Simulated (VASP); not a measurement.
Hf7SnO15 (a cell with a defect), 23 atoms in the cell. The cell holds a defect, 23 atoms: a = 7.471 Å, b = 6.784 Å, c = 7.336 Å, α = 63.75°, β = 65.72°, γ = 61.72°. 

* Program: VASP 6.6.1
* Task: single point
* Functional: PBE
* Potentials or basis: VASP PAW PBE potentials, release 64 (Hf_pv, Sn_d, O)
* Cutoff: 520 eV
* k mesh: 1 × 1 × 1, shifted
* Occupations: fermi-dirac, width 0.01 eV
* Spin: no spin polarisation
* Dipole correction: no
* Further INCAR settings: ALGO = Normal; EDIFF = 1e-06; NBANDS = 104

Potentials or basis: VASP PAW PBE potentials, release 64 (Hf_pv, Sn_d, O).

Launch:

```console
$ cat potpaw_PBE.64/Hf_pv/POTCAR potpaw_PBE.64/Sn_d/POTCAR potpaw_PBE.64/O/POTCAR > POTCAR
$ mpirun -np 1 vasp_std > vasp.out
```

Hardware: 1 thread of Intel(R) Xeon(R) Processor (Emerald Rapids) (shared host).

Question: How long does it take, and how much memory?

Answer: Run time: 2.5 min on 1 thread of Intel(R) Xeon(R) Processor (Emerald Rapids) (shared host), peak memory 0.42 GiB. Counts: scf iterations 16, k points 2.
